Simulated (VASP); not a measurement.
Here is a VASP 6.6.1 calculation.

INCAR

```
  PREC = Accurate
  ENCUT = 520
  EDIFF = 1E-6
  ISMEAR = -1
  SIGMA = 0.1
  LREAL = F
  LASPH = T
  NELM = 120
  ALGO = Normal
  ISIF = 2
  LWAVE = F
  LCHARG = F
  GGA = PE
  NBANDS = 48
  GGA_COMPAT = F
```

KPOINTS

```
regular mesh
0
Gamma
  3 3 3
```

The input POSCAR:

```
Ba2YRuO5
1.0
    0.0000000000      4.1846430000      4.1846430000
    4.1846430000      0.0000000000      4.1846430000
    4.1846430000      4.1846430000      0.0000000000
O Ba Y Ru
5 2 1 1
Direct
    0.7343571483      0.2683085511      0.2534355977
    0.2506854229      0.7377771533      0.2719481686
    0.2627440381      0.7369887945      0.7370798417
    0.2635836558      0.2597400782      0.7350912611
    0.7336684396      0.7423590256      0.2555621830
    0.2576815991      0.2441631222      0.2525836732
    0.7562041732      0.7435648632      0.7540885806
    0.0154896129     -0.0149763074      0.0124759747
    0.4993985150      0.5012710762      0.4960053940
```

Potentials or basis: VASP PAW PBE potentials, release 64 (O, Ba_sv, Y_sv, Ru_pv).

Run with:

```console
$ cat potpaw_PBE.64/O/POTCAR potpaw_PBE.64/Ba_sv/POTCAR potpaw_PBE.64/Y_sv/POTCAR potpaw_PBE.64/Ru_pv/POTCAR > POTCAR
$ mpirun -np 1 vasp_std > vasp.out
```

**Question.** Estimate the pressure.

**Answer.** 2.6 GPa.

**Question.** Predict the largest force.

**Answer.** 0.044 eV/Å.

Forces on the atoms (eV/Å):
```
O   -0.032  0.014 -0.003
O    0.006 -0.008 -0.001
O    0.040  0.018  0.001
O    0.008  0.019 -0.018
O    0.000  0.006  0.024
Ba  -0.003 -0.029 -0.009
Ba   0.005 -0.032  0.006
Y   -0.006 -0.013 -0.002
Ru  -0.018  0.026  0.001
```

Caveat: the k points lie up to 0.43 Å⁻¹ apart, too coarse for converged energies and pressures of a metal; an odd number of electrons without spin polarisation forces a metal; a magnetic or distorted state may lie lower.

Time and hardware: the PBE single point behind this (9 atoms in its input) took 4.3 min (wall time) on one MPI rank of Intel Xeon 8259CL. The host was shared with other jobs, which can slow a run.
